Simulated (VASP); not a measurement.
Crystal: PrGa2Sb3.

```
Pr Ga Sb
1.0
     4.12610    0.00000    0.00000
     0.00000    4.12610    0.00000
     0.00000    0.00000    9.10697
Pr Ga Sb
1 2 3
Direct
  0.00000 0.00000 0.00000
  0.00000 0.50000 0.73650
  0.50000 0.00000 0.26350
  0.50000 0.50000 0.00000
  0.00000 0.50000 0.38350
  0.50000 0.00000 0.61650
```

The cell was generated, and may not be a known phase.

| Item | Value |
| --- | --- |
| Program | VASP 6.6.1 |
| Task | relaxation of cell and atoms |
| Functional | PBE |
| Potentials or basis | VASP PAW PBE potentials, release 64 (Pr_3, Ga_d, Sb), 4f in core |
| Cutoff | 500 eV |
| k mesh | 4 × 4 × 2 |
| Occupations | gaussian, width 0.1 eV |
| Spin | no spin polarisation |

At the start: pressure 3.6 GPa; volume 25.84 Å³/atom.

How do energy, volume and symmetry change on relaxing?

Over 18 steps the energy falls by 251.0 meV/atom and the volume is 26.46 Å³/atom (+2.4 %); space group P-4m2 (No. 115, to 0.1 Å) before and after.

The path:
```tsv
step	energy change (eV)	largest force (eV/Å)	pressure (GPa)	volume (Å³)
1	0.0000	0.9355	3.58	155.04
2	-0.4676	0.8823	-2.05	168.09
3	-0.4809	0.8486	-2.79	170.41
4	-0.8036	0.6646	-1.91	164.03
5	-1.0156	1.1170	1.23	154.85
6	-1.1662	1.2360	0.77	156.30
7	-1.2448	1.1256	0.88	157.91
8	-1.3805	0.4106	-0.25	160.70
9	-1.4040	0.1845	-0.77	162.53
10	-1.4384	0.2133	-0.34	160.45
11	-1.4754	0.2260	0.94	155.57
12	-1.4912	0.1880	0.09	157.47
13	-1.4917	0.1810	-0.09	157.89
14	-1.4954	0.1348	-0.05	157.84
15	-1.5010	0.1397	0.07	157.69
16	-1.5012	0.1519	0.10	157.66
17	-1.5046	0.0900	-0.05	158.21
18	-1.5057	0.0304	-0.19	158.74
```

Final structure:
```
CELL_PARAMETERS angstrom
4.53560 0.00000 0.00000
0.00000 4.53560 0.00000
0.00000 0.00000 7.71635
ATOMIC_POSITIONS crystal
Pr 0.00000 0.00000 0.00000
Ga 0.00000 0.50000 0.68396
Ga 0.50000 0.00000 0.31604
Sb 0.50000 0.50000 0.00000
Sb 0.00000 0.50000 0.32420
Sb 0.50000 0.00000 0.67580
```

Caveat: the k points lie up to 0.41 Å⁻¹ apart in the final cell, too coarse for converged energies and pressures of a metal; a cell axis changed by over 15 % at a fixed basis, so the end point is rough.

Run time: the PBE cell relaxation behind this (6 atoms in its input) needed 15 min on one MPI rank of Intel Xeon Platinum 8259CL (Skylake/Cascade Lake). The command was `mpirun -np 1 vasp_std > vasp.out`. The host was shared with other jobs, which can slow a run.
